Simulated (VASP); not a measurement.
# C (P6_3/mmc) in VASP: a series of runs

Runs on C. Level: r2SCAN. Tasks: single point.

Program: VASP 6.6.1. These are calculated values, not measurements. Logs are shortened: lines on timing, memory, paths and dates and some standing lists are left out, and cuts for length are marked.

## (1) The cell of the first run

The structure is hexagonal, space group P6_3/mmc (No. 194). Conventional cell: a = 2.510 Å, b = 2.510 Å, c = 8.280 Å, α = 90.00°, β = 90.00°, γ = 120.00°. Within 2.1 Å of C (site symmetry 3m) lie 4 C at 1.54 Å. C (site symmetry 3m) has 4 C at 1.54 to 1.57 Å within 2.1 Å.

## (2) Single point, r2SCAN

The input, POSCAR:

```
C
1.0
    2.5098430528      0.0000000000      0.0000000000
   -1.2549215264      2.1735878433      0.0000000000
    0.0000000000      0.0000000000      8.2802486716
C
8
Direct
    0.0000000000      0.0000000000      0.0008143108
    0.3333333333      0.6666666667      0.2492477432
    0.0000000000      0.0000000000      0.5008143108
    0.6666666667      0.3333333333      0.7492477432
    0.0000000000      0.0000000000      0.1866856892
    0.3333333333      0.6666666667      0.4382522568
    0.0000000000      0.0000000000      0.6866856892
    0.6666666667      0.3333333333      0.9382522568
```

The input, INCAR.step1:

```
PREC = Accurate ; ENCUT = 520
ISMEAR = -1 ; SIGMA = 0.02
LREAL = F ; LASPH = T
NELM = 60 ; NBANDS = 26
GGA = PE ; ALGO = Normal
EDIFF = 1E-4 ; LWAVE = T
LCHARG = F
```

The input, INCAR.step2:

```
PREC = Accurate ; ENCUT = 520
EDIFF = 1E-6 ; ISMEAR = -1
SIGMA = 0.02 ; LREAL = F
LASPH = T ; NELM = 60
ALGO = Normal ; ISIF = 2
LWAVE = F ; LCHARG = F
METAGGA = R2SCAN ; LMIXTAU = T
NBANDS = 26 ; ISTART = 1
```

The input, KPOINTS:

```
regular mesh
0
Gamma
  12 12 4
```

Potentials or basis: VASP PAW PBE potentials, release 64 (C).

The run is started by

```
$ cat potpaw_PBE.64/C/POTCAR > POTCAR
$ cp INCAR.step1 INCAR
$ mpirun -np 1 vasp_std > vasp.out
$ cp INCAR.step2 INCAR
$ mpirun -np 1 vasp_std > vasp.out
```

OUTCAR:

```text
PREC = Accurate
   ENCUT = 520
   EDIFF = 1E-6
   ISMEAR = -1
   LREAL = F
   LASPH = T
   NELM = 60
   ISIF = 2
   METAGGA = R2SCAN
   ISTART = 1

 ion  position               nearest neighbor table
   1  0.000  0.000  0.001-   8 1.54   8 1.54   8 1.54   5 1.54
   2  0.333  0.667  0.249-   5 1.54   5 1.54   5 1.54   6 1.57
   3  0.000  0.000  0.501-   6 1.54   6 1.54   6 1.54   7 1.54
   4  0.667  0.333  0.749-   7 1.54   7 1.54   7 1.54   8 1.57
   5  0.000  0.000  0.187-   2 1.54   2 1.54   2 1.54   1 1.54
   6  0.333  0.667  0.438-   3 1.54   3 1.54   3 1.54   2 1.57
   7  0.000  0.000  0.687-   4 1.54   4 1.54   4 1.54   3 1.54
   8  0.667  0.333  0.938-   1 1.54   1 1.54   1 1.54   4 1.57

  LATTYP: Found a hexagonal cell.
 ALAT       =     2.5098430528
 C/A-ratio  =     3.2991101425

  Lattice vectors:

 A1 = (   2.5098430528,   0.0000000000,   0.0000000000)
 A2 = (  -1.2549215264,   2.1735878433,   0.0000000000)
 A3 = (   0.0000000000,   0.0000000000,   8.2802486716)

Analysis of symmetry for initial positions (statically):
=====================================================================
 Subroutine PRICEL returns:
 Original cell was already a primitive cell.

 Routine SETGRP: Setting up the symmetry group for a
 hexagonal supercell.

 Subroutine GETGRP returns: Found 24 space group operations
 (whereof  6 operations were pure point group operations)
 out of a pool of 24 trial point group operations.

The static configuration has the point symmetry C_3v.
 The point group associated with its full space group is D_6h.

Analysis of symmetry for dynamics (positions and initial velocities):
=====================================================================
 Subroutine PRICEL returns:
 Original cell was already a primitive cell.

 Routine SETGRP: Setting up the symmetry group for a
 hexagonal supercell.

 Subroutine GETGRP returns: Found 24 space group operations
 (whereof  6 operations were pure point group operations)
 out of a pool of 24 trial point group operations.

The dynamic configuration has the point symmetry C_3v.
 The point group associated with its full space group is D_6h.

 Subroutine INISYM returns: Found 24 space group operations
 (whereof  6 operations are pure point group operations),
 and found     1 'primitive' translations

----------------------------------------------------------------------------------------

                                     Primitive cell

  volume of cell :      45.1718

  direct lattice vectors                    reciprocal lattice vectors
     2.509843053  0.000000000  0.000000000     0.398431288  0.230034411  0.000000000
    -1.254921526  2.173587843  0.000000000     0.000000000  0.460068823  0.000000000
     0.000000000  0.000000000  8.280248672     0.000000000  0.000000000  0.120769320

  length of vectors
     2.509843053  2.509843053  8.280248672     0.460068823  0.460068823  0.120769320

  position of ions in fractional coordinates (direct lattice)
     0.000000000  0.000000000  0.000814311
     0.333333333  0.666666667  0.249247743
     0.000000000  0.000000000  0.500814311
     0.666666667  0.333333333  0.749247743
     0.000000000  0.000000000  0.186685689
     0.333333333  0.666666667  0.438252257
     0.000000000  0.000000000  0.686685689
     0.666666667  0.333333333  0.938252257

  ion indices of the primitive-cell ions
   primitive index   ion index
                 1           1
                 2           2
                 3           3
                 4           4
                 5           5
                 6           6
                 7           7
                 8           8

----------------------------------------------------------------------------------------

 KPOINTS: regular mesh

Automatic generation of k-mesh.
 Grid dimensions read from file:
 generate k-points for:   12   12    4

 Generating k-lattice:

  Cartesian coordinates                     Fractional coordinates (reciprocal lattice)
     0.033202607  0.019169534  0.000000000     0.083333333  0.000000000  0.000000000
     0.000000000  0.038339069  0.000000000     0.000000000  0.083333333  0.000000000
     0.000000000  0.000000000  0.030192330     0.000000000  0.000000000  0.250000000

  Length of vectors
     0.038339069  0.038339069  0.030192330

  Shift w.r.t. Gamma in fractional coordinates (k-lattice)
     0.000000000  0.000000000  0.000000000

 Subroutine IBZKPT returns following result:
 ===========================================

 Found     57 irreducible k-points:

 Following reciprocal coordinates:
            Coordinates               Weight
  0.000000  0.000000  0.000000      1.000000
  0.083333  0.000000  0.000000      6.000000
  0.166667  0.000000  0.000000      6.000000
  0.250000 -0.000000  0.000000      6.000000
  0.333333  0.000000  0.000000      6.000000
  0.416667  0.000000  0.000000      6.000000
[... 16 lines left out ...]
  0.250000 -0.000000  0.250000     12.000000
  0.333333  0.000000  0.250000     12.000000
 [... further k-points ...]
   k-points           NKPTS =     57   k-points in BZ     NKDIM =     57   number of bands    NBANDS=     26
   number of dos      NEDOS =    301   number of ions     NIONS =      8
   total plane-waves  NPLWV =  25600
   dimension x,y,z NGX =    20 NGY =   20 NGZ =   64
   dimension x,y,z NGXF=    40 NGYF=   40 NGZF=  128
   ions per type =               8
   NGX,Y,Z   is equivalent  to a cutoff of  13.25, 13.25, 12.85 a.u.
   NGXF,Y,Z  is equivalent  to a cutoff of  26.50, 26.50, 25.70 a.u.
 SYSTEM =  unknown system
   PREC   = accura    normal or accurate (medium, high low for compatibility)
   ISTART =      1    job   : 0-new  1-cont  2-samecut
   ICHARG =      0    charge: 1-file 2-atom 10-const
   ISPIN  =      1    spin polarized calculation?
   LNONCOLLINEAR =      F non collinear calculations
   LSORBIT =      F    spin-orbit coupling
   LASPH  =      T    aspherical Exc in radial PAW
   ENCUT  =  520.0 eV  38.22 Ry    6.18 a.u.   4.67  4.67 15.40*2*pi/ulx,y,z
   NELM   =     60;   NELMIN=  2; NELMDL=  0     # of ELM steps
   EDIFF  = 0.1E-05   stopping-criterion for ELM
   LREAL  =      F    real-space projection
   EDIFFG = 0.1E-04   stopping-criterion for IOM
   NSW    =      0    number of steps for IOM
   IBRION =     -1    ionic relax: 0-MD 1-quasi-New 2-CG
   NFREE  =      0    steps in history (QN), initial steepest desc. (CG)
   ISIF   =      2    stress and relaxation
   ISYM   =      2    0-nonsym 1-usesym 2-fastsym
   POTIM  = 0.5000    time-step for ionic-motion
   TEBEG  =    0.0;   TEEND  =   0.0 temperature during run
   PSTRESS=    0.0 pullay stress
   NELECT =      32.0000    total number of electrons
   NUPDOWN=      -1.0000    fix difference up-down
   EMIN   =  10.00;   EMAX   =-10.00  energy-range for DOS
   EFERMI =   0.00;   METHOD = LEGACY
   ISMEAR =    -1;   SIGMA  =   0.02  broadening in eV -4-tet -1-fermi 0-gaus
   EFERMI_NEDOS =   21; number of points for ismear=-14 and -15
   IALGO  =     38    algorithm
   IMIX   =      4    mixing-type and parameters
     AMIX     =   0.40;   BMIX     =  1.00
     AMIX_MAG =   1.60;   BMIX_MAG =  1.00
  volume/ion in A,a.u.               =       5.65        38.10
  Fermi-wavevector in a.u.,A,eV,Ry     =   1.459382  2.757833 28.977648  2.129797
  Thomas-Fermi vector in A             =   2.575956
   LORBIT       =      0    0 simple, 1 ext, 2 COOP (PROOUT), +10 PAW based schemes
   METAGGA = R2SCAN    functional components
   LHFCALC =     F    Hartree Fock is set to
   AEXX    =    0.0000 exact exchange contribution
   IVDW    =     0    specifies the selected vdW correction
   LEPSILON=     F    determine dielectric tensor
   LRPA    =     F    only Hartree local field effects (RPA)
 non-spin polarized calculation
  energy-cutoff  :      520.00
  volume of cell :       45.17
 maximum number of plane-waves:      1236
 NGX is ok and might be reduce to    20

 number of electron      31.9999996 magnetization

 Free energy of the ion-electron system (eV)
  ---------------------------------------------------
  ext. energy  EPLUGINS =         0.00000000
  ---------------------------------------------------
  free energy    TOTEN  =       -78.54547083 eV

  energy without entropy =      -78.54547083  energy(sigma->0) =      -78.54547083

 E-fermi :  10.3626     XC(G=0): -14.2799

 val. band max:        9.9160113027   @ k =   0.0000   0.0000   0.0000
 cond. band min:      14.6921547016   @ k =   0.4167   0.0000   0.0000
 fundamental gap:      4.7761433989
 Fermi energy:        10.3625680076

 k-point     1 :       0.0000    0.0000    0.0000
  band No.  band energies     occupation
      1     -12.9934      2.00000
      2     -11.2768      2.00000
      3     -11.1617      2.00000
      4      -7.1333      2.00000
      5      -4.3228      2.00000
      6       2.6122      2.00000
[... 18 lines left out ...]
     25      18.5702      0.00000
     26      18.7412      0.00000

 k-point     2 :       0.0833    0.0000    0.0000
  band No.  band energies     occupation
      1     -12.8133      2.00000
      2     -11.0993      2.00000
      3     -10.9851      2.00000
      4      -6.9707      2.00000
      5      -4.1596      2.00000
      6       2.6997      2.00000
[... 18 lines left out ...]
     25      19.0621      0.00000
     26      19.3871      0.00000

 k-point     3 :       0.1667    0.0000    0.0000
  band No.  band energies     occupation
      1     -12.2750      2.00000
      2     -10.5691      2.00000
      3     -10.4577      2.00000
      4      -6.4847      2.00000
      5      -3.6839      2.00000
      6       2.8685      2.00000
[... 18 lines left out ...]
     25      19.8402      0.00000
     26      20.8939      0.00000

 k-point     4 :       0.2500   -0.0000    0.0000
  band No.  band energies     occupation
      1     -11.3860      2.00000
      2      -9.6945      2.00000
      3      -9.5896      2.00000
      4      -5.6845      2.00000
      5      -2.9713      2.00000
      6       1.1878      2.00000
[... 18 lines left out ...]
     25      21.2529      0.00000
     26      21.3049      0.00000

 k-point     5 :       0.3333    0.0000    0.0000
  band No.  band energies     occupation
      1     -10.1638      2.00000
      2      -8.4957      2.00000
      3      -8.4086      2.00000
      4      -4.5998      2.00000
      5      -2.5582      2.00000
      6      -0.9520      2.00000
[... 18 lines left out ...]
     25      21.8013      0.00000
     26      22.4111      0.00000

 k-point     6 :       0.4167    0.0000    0.0000
  band No.  band energies     occupation
      1      -8.6618      2.00000
      2      -7.0459      2.00000
      3      -7.0407      2.00000
      4      -4.0220      2.00000
      5      -3.5190      2.00000
      6      -2.6133      2.00000
[... 427 lines left out ...]
 k-point    21 :       0.0833    0.0000    0.2500
  band No.  band energies     occupation
      1     -12.7015      2.00000
      2     -11.8133      2.00000
      3     -10.0684      2.00000
      4      -7.7046      2.00000
      5      -3.2392      2.00000
      6       0.5788      2.00000
[... 18 lines left out ...]
     25      19.1060      0.00000
     26      19.4015      0.00000

 k-point    22 :       0.1667    0.0000    0.2500
  band No.  band energies     occupation
      1     -12.1638      2.00000
      2     -11.2800      2.00000
      3      -9.5463      2.00000
      4      -7.2061      2.00000
      5      -2.7859      2.00000
      6       0.9051      2.00000
[... 18 lines left out ...]
     25      20.5104      0.00000
     26      20.9802      0.00000

 k-point    23 :       0.2500   -0.0000    0.2500
  band No.  band energies     occupation
      1     -11.2757      2.00000
      2     -10.4001      2.00000
      3      -8.6874      2.00000
      4      -6.3883      2.00000
      5      -2.1235      2.00000
      6       0.9731      2.00000
[... 18 lines left out ...]
     25      20.7219      0.00000
     26      22.2456      0.00000

 k-point    24 :       0.3333    0.0000    0.2500
  band No.  band energies     occupation
      1     -10.0552      2.00000
      2      -9.1944      2.00000
      3      -7.5208      2.00000
      4      -5.2915      2.00000
      5      -2.0301      2.00000
      6      -0.9012      2.00000
[... 18 lines left out ...]
     25      21.0122      0.00000
     26      22.7993      0.00000

 [... further k-points ...]

------------------------ aborting loop because EDIFF is reached ----------------------------------------

  FORCE on cell =-STRESS in cart. coord.  units (eV):
  Direction    XX          YY          ZZ          XY          YZ          ZX
  --------------------------------------------------------------------------------------
  -------------------------------------------------------------------------------------
  Total        0.3162993      0.3162993      0.3076881      0.0000000      0.0000000      0.0000000
  in kB       11.2186766     11.2186766     10.9132504      0.0000000      0.0000000      0.0000000
  external PRESSURE =      11.1168679 kB  Pullay stress =       0.0000000 kB

 VOLUME and BASIS-vectors are now :
 -----------------------------------------------------------------------------
  energy-cutoff  :      520.00
  volume of cell :       45.17
      direct lattice vectors                 reciprocal lattice vectors
     2.509843053  0.000000000  0.000000000     0.398431288  0.230034411  0.000000000
    -1.254921526  2.173587843  0.000000000     0.000000000  0.460068823  0.000000000
     0.000000000  0.000000000  8.280248672     0.000000000  0.000000000  0.120769320

 POSITION                                       TOTAL-FORCE (eV/Angst)
 -----------------------------------------------------------------------------------
      0.00000      0.00000      0.00674        -0.000000      0.000000      0.001092
     -0.00000      1.44906      2.06383         0.000000     -0.000000      0.007243
      0.00000      0.00000      4.14687        -0.000000     -0.000000      0.001092
      1.25492      0.72453      6.20396        -0.000000     -0.000000      0.007243
      0.00000      0.00000      1.54580        -0.000000     -0.000000     -0.001092
     -0.00000      1.44906      3.62884         0.000000      0.000000     -0.007243
      0.00000      0.00000      5.68593        -0.000000      0.000000     -0.001092
      1.25492      0.72453      7.76896        -0.000000      0.000000     -0.007243
 -----------------------------------------------------------------------------------
    total drift:                               -0.000000      0.000000     -0.000000

  FREE ENERGIE OF THE ION-ELECTRON SYSTEM (eV)
  ---------------------------------------------------
  free  energy   TOTEN  =       -78.5454708343 eV

  energy  without entropy=      -78.5454708343  energy(sigma->0) =      -78.54547083
```

Run time: 2.8 min. Hardware: 1 thread of Intel Xeon Platinum 8259CL at 2.50GHz (Skylake/Cascade Lake), shared host; peak memory 0.19 GiB.

What came out:

```
Free energy            : -78.5455 eV
Pressure               : 1.1 GPa
Largest force          : 0.007 eV/Å
Band gap on the k mesh : 4.78 eV (least direct gap 5.55 eV)
```

Forces on the atoms (eV/Å):
```
C    0.000  0.000  0.001
C    0.000  0.000  0.007
C    0.000  0.000  0.001
C    0.000  0.000  0.007
C    0.000  0.000 -0.001
C    0.000  0.000 -0.007
C    0.000  0.000 -0.001
C    0.000  0.000 -0.007
```

Levels at points of the mesh, in eV from the valence-band top:
```csv
k point,band 14,band 15,band 16,band 17,band 18,band 19
"(0.00, 0.00, 0.00)",-0.23,0.00,0.00,5.55,5.55,5.72
"(0.50, 0.00, 0.00)",-4.99,-3.90,-3.16,4.85,5.85,6.32
"(0.00, 0.00, 0.50)",-0.70,-0.70,-0.70,6.37,6.37,6.37
"(0.50, 0.00, 0.50)",-5.02,-3.90,-3.90,5.21,5.21,7.37
```

Caveat: the PAW data sets were made with another functional, which shifts forces and pressure a little.

## (3) Single point, r2SCAN

POSCAR is that of step 2.

The input, INCAR.step1:

```
SYSTEM = C
PREC     = Accurate       ! precision mode
ENCUT    = 520            ! plane-wave cutoff, eV
ISMEAR   = 0              ! smearing method
SIGMA    = 0.01           ! smearing width, eV
LREAL    = .False.        ! projectors in reciprocal space
LASPH    = .True.         ! aspherical terms in the spheres
NELM     = 100            ! most SCF steps
NBANDS   = 26             ! bands
GGA      = PE             ! functional
ALGO     = Normal         ! electronic algorithm
EDIFF    = 1E-4           ! SCF threshold, eV
LWAVE    = .True.         ! write WAVECAR
LCHARG   = .False.        ! write CHGCAR
```

The input, INCAR.step2:

```
SYSTEM = C
PREC     = Accurate       ! precision mode
ENCUT    = 520            ! plane-wave cutoff, eV
EDIFF    = 1E-6           ! SCF threshold, eV
ISMEAR   = 0              ! smearing method
SIGMA    = 0.01           ! smearing width, eV
LREAL    = .False.        ! projectors in reciprocal space
LASPH    = .True.         ! aspherical terms in the spheres
NELM     = 100            ! most SCF steps
ALGO     = Normal         ! electronic algorithm
ISIF     = 2              ! what is computed and relaxed
LWAVE    = .False.        ! write WAVECAR
LCHARG   = .False.        ! write CHGCAR
METAGGA  = R2SCAN         ! meta-GGA
LMIXTAU  = .True.       
NBANDS   = 26             ! bands
ISTART   = 1
```

The input, KPOINTS:

```
regular mesh
0
Gamma
  12 12 4
  0 0 0
```

Potentials or basis: VASP PAW PBE potentials, release 64 (C).

The run is started by

```
$ cat potpaw_PBE.64/C/POTCAR > POTCAR
$ cp INCAR.step1 INCAR
$ mpirun -np 1 vasp_std > vasp.out
$ cp INCAR.step2 INCAR
$ mpirun -np 1 vasp_std > vasp.out
```

Wall time 2.8 min (1 thread of Intel Xeon Platinum 8259CL at 2.50GHz (Skylake/Cascade Lake), shared host); peak memory 0.19 GiB.

It converged, with:

| Property | Result |
| --- | --- |
| Free energy | -78.5455 eV |
| Pressure | 1.1 GPa |
| Largest force | 0.007 eV/Å |
| Band gap on the k mesh | 4.78 eV (least direct gap 5.55 eV) |

Forces on the atoms (eV/Å):
```
C    0.000  0.000  0.001
C    0.000  0.000  0.007
C    0.000  0.000  0.001
C    0.000  0.000  0.007
C    0.000  0.000 -0.001
C    0.000  0.000 -0.007
C    0.000  0.000 -0.001
C    0.000  0.000 -0.007
```

Levels at points of the mesh, in eV from the valence-band top:
```
           k point  band 12  band 13  band 14  band 15  band 16  band 17  band 18  band 19  band 20  band 21
(0.00, 0.00, 0.00)    -1.85    -1.85    -0.23     0.00     0.00     5.55     5.55     5.72     7.48     7.48
(0.50, 0.00, 0.00)    -5.35    -5.24    -4.99    -3.90    -3.16     4.85     5.85     6.32     6.35     6.97
(0.00, 0.00, 0.50)    -2.81    -0.70    -0.70    -0.70    -0.70     6.37     6.37     6.37     6.37     7.06
(0.50, 0.00, 0.50)    -6.37    -5.02    -5.02    -3.90    -3.90     5.21     5.21     7.37     7.37     7.97
```

Caveat: the PAW data sets were made with another functional, which shifts forces and pressure a little.
